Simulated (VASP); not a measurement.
Set up this calculation in VASP 6.6.1, as the native input.

| Quantity | Value |
| --- | --- |
| Task | single point |
| Functional | PBE |
| Potentials or basis | VASP PAW PBE potentials, release 64 (Ta_sv_GW, N) |
| Cutoff | 700 eV |
| k mesh | 12 × 12 × 12 |
| Occupations | gaussian, width 0.1 eV |
| Spin | no spin polarisation |
| Dipole correction | no |
| Further INCAR settings | ALGO = Normal; EDIFF = 1e-06; NBANDS = 36 |

The structure of TaN lies in POSCAR:

```
TaN
1.0
    4.9203716179      0.0000000000      0.0000000000
   -2.4601858090      4.2611668172      0.0000000000
    0.0000000000      0.0000000000      2.8593612121
Ta N
3 3
Direct
    0.0000000000      0.0000000000      0.0000000000
    0.3333333333      0.6666666667      0.5000000000
    0.6666666667      0.3333333333      0.5000000000
    0.5000000000      0.0000000000      0.0000000000
    0.5000000000      0.5000000000      0.0000000000
    0.0000000000      0.5000000000      0.0000000000
```

One way to write it, as run:

INCAR

```
PREC     = Accurate       # precision mode
ENCUT    = 700            # plane-wave cutoff, eV
EDIFF    = 1E-6           # SCF threshold, eV
ISMEAR   = 0              # smearing method
SIGMA    = 0.1            # smearing width, eV
LREAL    = False          # projectors in reciprocal space
LASPH    = True           # aspherical terms in the spheres
NELM     = 120            # most SCF steps
ALGO     = Normal         # electronic algorithm
ISIF     = 2              # what is computed and relaxed
LWAVE    = False          # write WAVECAR
LCHARG   = False          # write CHGCAR
GGA      = PE             # functional
NBANDS   = 36             # bands
GGA_COMPAT= False
```

KPOINTS

```
Automatic mesh
0
Gamma
  12 12 12
```

Potentials or basis: VASP PAW PBE potentials, release 64 (Ta_sv_GW, N).

Launch:

```sh
$ cat potpaw_PBE.64/Ta_sv_GW/POTCAR potpaw_PBE.64/N/POTCAR > POTCAR
$ mpirun -np 1 vasp_std > vasp.out
```

It gave:

* Pressure: 60.6 GPa
* Band gap on the k mesh: zero (bands 27 and 28 overlap by 2.49 eV)

Caveat: the cell stands under pressure; spin-orbit coupling is left out, which moves the levels of the heavy elements.

Run time: 4.9 min on 1 thread of Intel(R) Xeon(R) 6975P-C (Granite Rapids), with other jobs on the host, peak memory 0.48 GiB.
